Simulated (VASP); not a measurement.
# Al48HN47O (a cell with a defect) in VASP: single point with PBEsol

Aim: the single point of Al48HN47O (a cell with a defect) with PBEsol.

All numbers are computed with VASP 6.6.1; they aren't measurements. Logs are shortened: lines on timing, memory, paths and dates and some standing lists are left out, and cuts for length are marked.

### 1 The cell of the first run

The cell holds a defect, 97 atoms: a = 9.341 Å, b = 10.787 Å, c = 9.967 Å, α = 90.00°, β = 90.00°, γ = 90.00°.

### 2 Single point, PBEsol

Contents of INCAR:

```
PREC = Accurate
ENCUT = 520
EDIFF = 1E-6
ISMEAR = -1
SIGMA = 0.05
LREAL = Auto
LASPH = True
NELM = 120
ALGO = Normal
ISIF = 2
LWAVE = False
LCHARG = True
GGA = PS
LELF = True
LVHAR = True
NBANDS = 247
GGA_COMPAT = False
```

Contents of KPOINTS:

```
regular mesh
0
Gamma
  1 1 1
```

Contents of POSCAR:

```
Al48HN47O
1.0
    9.3414480000      0.0000000000      0.0000000000
    0.0000000000     10.7865750000      0.0000000000
    0.0000000000      0.0000000000      9.9670570000
Al N O H
48 47 1 1
Direct
    0.1664080000      0.0842180000      0.2499890000
    0.1663740000      0.0829800000      0.7494070000
    0.9986650000      0.3334980000      0.2514590000
    0.9996710000      0.3326900000      0.7492160000
    0.5001740000      0.0825760000      0.2499130000
    0.4992800000      0.0834950000      0.7493240000
    0.3340520000      0.3338280000      0.2515630000
    0.3306770000      0.3319500000      0.7511610000
    0.1654950000      0.5829970000      0.2486290000
    0.1669740000      0.5821800000      0.7483730000
    0.0003670000      0.8332520000      0.2492390000
    0.9999250000      0.8332110000      0.7488450000
    0.8330660000      0.0822950000      0.2496720000
    0.8335210000      0.0830810000      0.7490320000
    0.6674380000      0.3307250000      0.2465290000
    0.6662390000      0.3328830000      0.7506760000
    0.4977880000      0.5841460000      0.2387000000
    0.5015330000      0.5822170000      0.7522220000
    0.3325140000      0.8342960000      0.2487660000
    0.3339200000      0.8332510000      0.7489250000
    0.8354860000      0.5832800000      0.2461530000
    0.8334140000      0.5830450000      0.7504310000
    0.6664220000      0.8317030000      0.2510800000
    0.6667320000      0.8353390000      0.7510940000
    0.9985000000      0.1675380000      0.4993500000
    0.9997540000      0.1665890000      0.9998890000
    0.3351040000      0.1685550000      0.4995560000
    0.3329200000      0.1662610000      0.0006370000
    0.1663890000      0.4158910000      0.4995970000
    0.1659730000      0.4160440000      0.0004080000
    0.0019310000      0.6673380000      0.4982770000
    0.0007520000      0.6669580000      0.9978340000
    0.6671080000      0.1632090000      0.4987180000
    0.6665280000      0.1652330000      0.9985440000
    0.5122890000      0.4175140000      0.5045770000
    0.4992560000      0.4154020000      0.9987180000
    0.3270490000      0.6700490000      0.4987230000
    0.3318750000      0.6670490000      0.9983710000
    0.1664680000      0.9189680000      0.4993520000
    0.1663270000      0.9168930000      0.9990450000
    0.8238770000      0.4208550000      0.5005490000
    0.8336080000      0.4159940000      0.9986010000
    0.6713140000      0.6558340000      0.5045000000
    0.6672390000      0.6672530000      0.9984170000
    0.5008590000      0.9146090000      0.5000070000
    0.4997720000      0.9166500000      0.9999970000
    0.8323850000      0.9132820000      0.4993360000
    0.8335090000      0.9166200000      0.0001540000
    0.9993720000      0.1666690000      0.1910220000
    0.9999270000      0.1660520000      0.6904070000
    0.3337380000      0.1670210000      0.1917890000
    0.3326700000      0.1662230000      0.6904990000
    0.1664760000      0.4163120000      0.1916090000
    0.1659430000      0.4161070000      0.6904330000
    0.0013990000      0.6674810000      0.1876660000
    0.0005660000      0.6663670000      0.6897670000
    0.6665030000      0.1642350000      0.1882930000
    0.6664140000      0.1662310000      0.6903480000
    0.5001900000      0.4169240000      0.1905490000
    0.4959230000      0.4147560000      0.6960090000
    0.3313230000      0.6676000000      0.1891590000
    0.3357040000      0.6654520000      0.6878870000
    0.1664800000      0.9175340000      0.1901400000
    0.1670720000      0.9161750000      0.6901630000
    0.8332540000      0.4162710000      0.1888020000
    0.8337530000      0.4158930000      0.6930940000
    0.6661770000      0.6657310000      0.1901050000
    0.6664530000      0.6700430000      0.6959020000
    0.4999860000      0.9157330000      0.1909990000
    0.4998180000      0.9168820000      0.6906990000
    0.8329060000      0.9153930000      0.1912060000
    0.8334690000      0.9164960000      0.6902240000
    0.1672430000      0.0855670000      0.4407420000
    0.1664810000      0.0832590000      0.9406350000
    0.9971790000      0.3347150000      0.4421040000
    0.0002550000      0.3327750000      0.9404630000
    0.4996870000      0.0808660000      0.4407640000
    0.4990510000      0.0828920000      0.9403250000
    0.3385980000      0.3375190000      0.4426130000
    0.3319880000      0.3324820000      0.9421460000
    0.1679060000      0.5829240000      0.4395650000
    0.1669570000      0.5826810000      0.9391350000
    0.0016230000      0.8338760000      0.4401460000
    0.9999740000      0.8335420000      0.9397190000
    0.8335440000      0.0799330000      0.4405110000
    0.8336480000      0.0827750000      0.9400890000
    0.6673230000      0.3247410000      0.4338960000
    0.6662570000      0.3324420000      0.9413650000
    0.4993860000      0.5833100000      0.9427870000
    0.3326980000      0.8338180000      0.4398280000
    0.3330680000      0.8331440000      0.9397720000
    0.8412960000      0.5862060000      0.4334990000
    0.8336790000      0.5833500000      0.9410380000
    0.6650230000      0.8259820000      0.4423190000
    0.6665730000      0.8342350000      0.9418790000
    0.4869740000      0.5900620000      0.4276710000
    0.6555950000      0.5048870000      0.5538920000
```

Potentials or basis: VASP PAW PBE potentials, release 64 (Al, N, O, H).

Run with:

```sh
$ cat potpaw_PBE.64/Al/POTCAR potpaw_PBE.64/N/POTCAR potpaw_PBE.64/O/POTCAR potpaw_PBE.64/H/POTCAR > POTCAR
$ mpirun -np 1 vasp_gam > vasp.out
```

OUTCAR:

```text
PREC = Accurate
   ENCUT = 520
   EDIFF = 1E-6
   ISMEAR = -1
   LREAL = Auto
   LASPH = True
   NELM = 120
   ISIF = 2
   GGA = PS

 ion  position               nearest neighbor table
   1  0.166  0.084  0.250-  49 1.89  51 1.89  63 1.89  73 1.90  39 3.06  28 3.06  26 3.07  25 3.07
                            27 3.08  40 3.08  19 3.11   3 3.11  13 3.11   7 3.11   5 3.12  11 3.12
   2  0.166  0.083  0.749-  52 1.89  50 1.89  64 1.89  74 1.91  39 3.06  40 3.07  26 3.08  28 3.08
                            25 3.08  27 3.09   8 3.09  14 3.11   6 3.11  12 3.11   4 3.11  20 3.12
   3  0.999  0.333  0.251-  65 1.89  49 1.90  75 1.90  53 1.90  25 3.05  29 3.06  30 3.08  42 3.09
                            26 3.09  15 3.09  21 3.10   9 3.11   1 3.11  41 3.12  13 3.12   7 3.13
   4  1.000  0.333  0.749-  66 1.88  54 1.89  50 1.89  76 1.91  25 3.06  42 3.06  29 3.07  26 3.07
                            30 3.08   8 3.09  14 3.11   2 3.11  10 3.11  16 3.11  22 3.12  41 3.12
   5  0.500  0.083  0.250-  57 1.89  51 1.89  69 1.89  77 1.90  33 3.06  46 3.07  28 3.07  27 3.07
                            34 3.08  45 3.08  15 3.10  19 3.10  13 3.11   1 3.12  23 3.12   7 3.12
   6  0.499  0.083  0.749-  52 1.89  70 1.89  58 1.89  78 1.90  34 3.06  27 3.06  33 3.07  46 3.08
                            28 3.08  45 3.08  24 3.10   8 3.11  16 3.11   2 3.11  20 3.11  14 3.12
   7  0.334  0.334  0.252-  59 1.89  51 1.90  53 1.90  79 1.91  27 3.05  29 3.06  36 3.08  30 3.09
                            28 3.09  17 3.11   1 3.11  15 3.11   9 3.12   5 3.12   3 3.13  35 3.15
   8  0.331  0.332  0.751-  60 1.87  54 1.89  52 1.89  80 1.90  30 3.06  28 3.06  36 3.06  27 3.07
                            29 3.08   4 3.09   2 3.09  10 3.10   6 3.11  35 3.13  16 3.13  18 3.14
   9  0.165  0.583  0.249-  55 1.88  53 1.89  61 1.89  81 1.90  31 3.06  30 3.06  37 3.06  32 3.07
[... 125 lines left out ...]
  95  0.667  0.834  0.942-  46 1.89  48 1.89  44 1.89  24 1.90
  96  0.487  0.590  0.428-  37 1.86  17 1.89  43 2.01  35 2.03
  97  0.656  0.505  0.554-  43 1.71  35 1.71  41 1.89

  LATTYP: Found a simple orthorhombic cell.
 ALAT       =     9.3414480000
 B/A-ratio  =     1.0669713089
 C/A-ratio  =     1.1547005346

  Lattice vectors:

 A1 = (  -9.3414480000,   0.0000000000,   0.0000000000)
 A2 = (   0.0000000000,   0.0000000000,   9.9670570000)
 A3 = (   0.0000000000,  10.7865750000,   0.0000000000)

Analysis of symmetry for initial positions (statically):
=====================================================================
 Subroutine PRICEL returns:
 Original cell was already a primitive cell.

 Routine SETGRP: Setting up the symmetry group for a
 simple orthorhombic supercell.

 Subroutine GETGRP returns: Found  1 space group operations
 (whereof  1 operations were pure point group operations)
 out of a pool of  8 trial point group operations.

The static configuration has the point symmetry C_1 .

Analysis of symmetry for dynamics (positions and initial velocities):
=====================================================================
 Subroutine PRICEL returns:
 Original cell was already a primitive cell.

 Routine SETGRP: Setting up the symmetry group for a
 simple orthorhombic supercell.

 Subroutine GETGRP returns: Found  1 space group operations
 (whereof  1 operations were pure point group operations)
 out of a pool of  8 trial point group operations.

The dynamic configuration has the point symmetry C_1 .

[... 223 lines left out ...]
   number of dos      NEDOS =    301   number of ions     NIONS =     97
   total plane-waves  NPLWV = 448000
   dimension x,y,z NGX =    70 NGY =   80 NGZ =   80
   dimension x,y,z NGXF=   140 NGYF=  160 NGZF=  160
   ions per type =              48  47   1   1
   NGX,Y,Z   is equivalent  to a cutoff of  12.46, 12.33, 13.34 a.u.
   NGXF,Y,Z  is equivalent  to a cutoff of  24.92, 24.66, 26.69 a.u.
 SYSTEM =  unknown system
   PREC   = accura    normal or accurate (medium, high low for compatibility)
   ISTART =      0    job   : 0-new  1-cont  2-samecut
   ICHARG =      2    charge: 1-file 2-atom 10-const
   ISPIN  =      1    spin polarized calculation?
   LNONCOLLINEAR =      F non collinear calculations
   LSORBIT =      F    spin-orbit coupling
   LASPH  =      T    aspherical Exc in radial PAW
   ENCUT  =  520.0 eV  38.22 Ry    6.18 a.u.  17.37 20.06 18.53*2*pi/ulx,y,z
   NELM   =    120;   NELMIN=  2; NELMDL= -5     # of ELM steps
   EDIFF  = 0.1E-05   stopping-criterion for ELM
   LREAL  =      T    real-space projection
   EDIFFG = 0.1E-04   stopping-criterion for IOM
   NSW    =      0    number of steps for IOM
   IBRION =     -1    ionic relax: 0-MD 1-quasi-New 2-CG
   NFREE  =      0    steps in history (QN), initial steepest desc. (CG)
   ISIF   =      2    stress and relaxation
   ISYM   =      2    0-nonsym 1-usesym 2-fastsym
   POTIM  = 0.5000    time-step for ionic-motion
   TEBEG  =    0.0;   TEEND  =   0.0 temperature during run
   PSTRESS=    0.0 pullay stress
   NELECT =     386.0000    total number of electrons
   NUPDOWN=      -1.0000    fix difference up-down
   EMIN   =  10.00;   EMAX   =-10.00  energy-range for DOS
   EFERMI =   0.00;   METHOD = LEGACY
   ISMEAR =    -1;   SIGMA  =   0.05  broadening in eV -4-tet -1-fermi 0-gaus
   EFERMI_NEDOS =   21; number of points for ismear=-14 and -15
   IALGO  =     38    algorithm
   IMIX   =      4    mixing-type and parameters
     AMIX     =   0.40;   BMIX     =  1.00
     AMIX_MAG =   1.60;   BMIX_MAG =  1.00
  volume/ion in A,a.u.               =      10.35        69.87
  Fermi-wavevector in a.u.,A,eV,Ry     =   1.190280  2.249302 19.276269  1.416766
  Thomas-Fermi vector in A             =   2.326368
   LORBIT       =      0    0 simple, 1 ext, 2 COOP (PROOUT), +10 PAW based schemes
   GGA     = PS    functional components
   LHFCALC =     F    Hartree Fock is set to
   AEXX    =    0.0000 exact exchange contribution
   IVDW    =     0    specifies the selected vdW correction
   LEPSILON=     F    determine dielectric tensor
   LRPA    =     F    only Hartree local field effects (RPA)
 non-spin polarized calculation
  energy-cutoff  :      520.00
  volume of cell :     1004.30
 maximum number of plane-waves:     13542
 NGX is ok and might be reduce to    70

 number of electron     385.9999992 magnetization

 Free energy of the ion-electron system (eV)
  ---------------------------------------------------
  ext. energy  EPLUGINS =         0.00000000
  ---------------------------------------------------
  free energy    TOTEN  =      -750.37658411 eV

  energy without entropy =     -750.37658411  energy(sigma->0) =     -750.37658411

 E-fermi :   8.0038     XC(G=0): -11.1074

 val. band max:        6.7579446202   @ k =   0.0000   0.0000   0.0000
 cond. band min:      10.1611019535   @ k =   0.0000   0.0000   0.0000
 fundamental gap:      3.4031573333
 Fermi energy:         8.0037981744

 k-point     1 :       0.0000    0.0000    0.0000
  band No.  band energies     occupation
      1     -12.6949      2.00000
      2      -9.0420      2.00000
      3      -8.3190      2.00000
      4      -8.3059      2.00000
      5      -8.2010      2.00000
      6      -8.1460      2.00000
[... 197 lines left out ...]
    204      11.8085      0.00000
    205      11.8268      0.00000
 [bands above 205 left out]

------------------------ aborting loop because EDIFF is reached ----------------------------------------

  FORCE on cell =-STRESS in cart. coord.  units (eV):
  Direction    XX          YY          ZZ          XY          YZ          ZX
  --------------------------------------------------------------------------------------
  -------------------------------------------------------------------------------------
  Total        7.1051061     -1.7859187      2.0377590     -0.0062300      0.0877285     -0.0341908
  in kB       11.3348673     -2.8490991      3.2508633     -0.0099387      0.1399544     -0.0545451
  external PRESSURE =       3.9122105 kB  Pullay stress =       0.0000000 kB

 VOLUME and BASIS-vectors are now :
 -----------------------------------------------------------------------------
  energy-cutoff  :      520.00
  volume of cell :     1004.30
      direct lattice vectors                 reciprocal lattice vectors
     9.341448000  0.000000000  0.000000000     0.107049785  0.000000000  0.000000000
     0.000000000 10.786575000  0.000000000     0.000000000  0.092707834  0.000000000
     0.000000000  0.000000000  9.967057000     0.000000000  0.000000000  0.100330519

 POSITION                                       TOTAL-FORCE (eV/Angst)
 -----------------------------------------------------------------------------------
      1.55449      0.90842      2.49165         0.001769      0.030274     -0.027553
      1.55417      0.89507      7.46938         0.005166      0.030439     -0.028625
      9.32898      3.59730      2.50631         0.006184      0.033531     -0.032290
      9.33837      3.58859      7.46748         0.019122      0.023985     -0.016727
      4.67235      0.89071      2.49090        -0.000408      0.027766     -0.026899
      4.66400      0.90063      7.46856        -0.002800      0.033765     -0.024407
[... 89 lines left out ...]
      4.54904      6.36475      4.26262         0.019480     -0.006943      0.049559
      6.12421      5.44600      5.52067         0.003310      0.012423     -0.002607
 -----------------------------------------------------------------------------------
    total drift:                                0.016260      0.027045      0.050435

  FREE ENERGIE OF THE ION-ELECTRON SYSTEM (eV)
  ---------------------------------------------------
  free  energy   TOTEN  =      -750.3765841052 eV

  energy  without entropy=     -750.3765841051  energy(sigma->0) =     -750.37658411
```

Wall time 13 min (1 thread of Oxide Virtual Turin-like, shared host); peak memory 0.86 GiB.

What came out:

| Quantity | Value |
| --- | --- |
| Free energy | -750.3766 eV |
| Pressure | 0.4 GPa |
| Largest force | 0.082 eV/Å |
| Band gap on the k mesh | 3.40 eV |

Forces on the atoms (eV/Å):
```
Al   0.002  0.030 -0.028
Al   0.005  0.030 -0.029
Al   0.006  0.034 -0.032
Al   0.019  0.024 -0.017
Al   0.000  0.028 -0.027
Al  -0.003  0.034 -0.024
Al  -0.002  0.034 -0.032
Al  -0.019  0.024 -0.015
Al   0.006  0.043 -0.024
Al   0.005  0.034 -0.025
Al   0.004  0.033 -0.026
Al   0.001  0.038 -0.026
Al  -0.004  0.035 -0.030
Al   0.002  0.035 -0.025
Al   0.004  0.027 -0.039
Al   0.005  0.027 -0.018
Al  -0.003  0.037 -0.038
Al  -0.013  0.040 -0.016
Al  -0.007  0.034 -0.027
Al  -0.001  0.038 -0.025
Al   0.006  0.032 -0.050
Al   0.006  0.041 -0.019
Al   0.008  0.040 -0.034
Al   0.002  0.052 -0.021
Al   0.004 -0.044 -0.025
Al   0.000 -0.037 -0.029
Al  -0.007 -0.044 -0.025
Al  -0.011 -0.036 -0.028
Al   0.000 -0.029 -0.031
Al   0.000 -0.035 -0.027
Al   0.012 -0.016 -0.016
Al   0.003 -0.034 -0.024
Al   0.002 -0.040 -0.028
Al   0.001 -0.048 -0.028
Al  -0.041 -0.052 -0.040
Al  -0.002 -0.032 -0.028
Al  -0.005 -0.018 -0.019
Al  -0.011 -0.034 -0.024
Al   0.009 -0.024 -0.033
Al   0.003 -0.039 -0.028
Al   0.042 -0.035 -0.038
Al  -0.005 -0.035 -0.029
Al   0.009  0.029 -0.028
Al   0.002 -0.037 -0.030
Al  -0.017 -0.029 -0.026
Al   0.000 -0.033 -0.024
Al   0.009 -0.032 -0.025
Al  -0.009 -0.030 -0.023
N    0.001 -0.047  0.032
N   -0.004 -0.048  0.024
N    0.001 -0.050  0.033
N    0.004 -0.047  0.024
N    0.001 -0.048  0.035
N    0.001 -0.059  0.025
N    0.004 -0.044  0.026
N   -0.002 -0.057  0.023
N   -0.002 -0.060  0.021
N   -0.001 -0.045  0.028
N    0.001 -0.050  0.028
N    0.037 -0.017  0.004
N   -0.003 -0.041  0.015
N   -0.001 -0.053  0.028
N    0.000 -0.049  0.029
N   -0.005 -0.048  0.026
N   -0.003 -0.048  0.023
N   -0.036 -0.020  0.008
N   -0.004 -0.061  0.034
N   -0.008 -0.076  0.028
N   -0.009 -0.056  0.029
N    0.003 -0.055  0.026
N    0.003 -0.055  0.030
N   -0.005 -0.058  0.024
N    0.002  0.052  0.032
N    0.003  0.052  0.027
N    0.017  0.059  0.036
N    0.003  0.049  0.023
N    0.010  0.055  0.025
N   -0.002  0.055  0.025
N   -0.007  0.065  0.036
N    0.000  0.050  0.026
N   -0.004  0.038  0.005
N    0.002  0.036  0.020
N   -0.011  0.054  0.030
N   -0.001  0.052  0.024
N   -0.010  0.054  0.029
N    0.007  0.054  0.023
N   -0.002  0.050  0.031
N    0.002  0.056  0.023
N    0.003  0.051  0.032
N    0.009  0.065  0.027
N    0.003  0.054  0.023
N   -0.029 -0.008  0.063
N   -0.002  0.051  0.026
N    0.000  0.031  0.030
N    0.000  0.053  0.032
O    0.019 -0.007  0.050
H    0.003  0.012 -0.003
```

Levels at points of the mesh, in eV from the valence-band top:
| k point | band 189 | band 190 | band 191 | band 192 | band 193 | band 194 | band 195 | band 196 | band 197 | band 198 |
| --- | --- | --- | --- | --- | --- | --- | --- | --- | --- | --- |
| (0.00, 0.00, 0.00) | -1.05 | -0.91 | -0.88 | -0.69 | 0.00 | 3.40 | 4.21 | 4.23 | 4.40 | 4.54 |

Caveat: the k points lie up to 0.67 Å⁻¹ apart; the PAW data sets were made with another functional, which shifts forces and pressure a little.
